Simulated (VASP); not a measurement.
TiC3, 4 atoms in the cell. The structure is cubic, space group Fm-3m (No. 225). Conventional cell: a = 5.220 Å, b = 5.220 Å, c = 5.220 Å, α = 90.00°, β = 90.00°, γ = 90.00°. Within 3.0 Å of Ti (site symmetry m-3m) lie 14 C at 2.26 to 2.61 Å. C (site symmetry m-3m) has 8 C at 2.26 Å and 6 Ti at 2.61 Å within 3.0 Å. C (site symmetry -43m) has 4 Ti at 2.26 Å and 10 C at 2.26 to 2.61 Å within 3.0 Å. The cell was generated, and may not be a known phase.

| Quantity | Value |
| --- | --- |
| Program | VASP 6.6.1 |
| Task | relaxation of cell and atoms |
| Functional | PBE |
| Potentials or basis | VASP PAW PBE potentials, release 64 (Ti_sv, C) |
| Cutoff | 600 eV |
| k mesh | 6 × 6 × 6 |
| Occupations | gaussian, width 0.1 eV |
| Spin | no spin polarisation |
| Dipole correction | no |
| Further INCAR settings | ALGO = Normal; EDIFF = 1e-07; IBRION = 2; EDIFFG = -0.04; NSW = 90; ISIF = 3 |

Potentials or basis: VASP PAW PBE potentials, release 64 (Ti_sv, C).

Run with:

```console
$ cat potpaw_PBE.64/Ti_sv/POTCAR potpaw_PBE.64/C/POTCAR > POTCAR
$ mpirun -np 1 vasp_std > vasp.out
```

Hardware: 1 thread of Intel(R) Xeon(R) Processor (Emerald Rapids) (shared host).

**Question.** Estimate the wall time of this run.

**Answer.** Run time: 28 s on 1 thread of Intel(R) Xeon(R) Processor (Emerald Rapids) (shared host), peak memory 0.17 GiB. Counts: scf iterations 19, k points 16, ion steps 1.
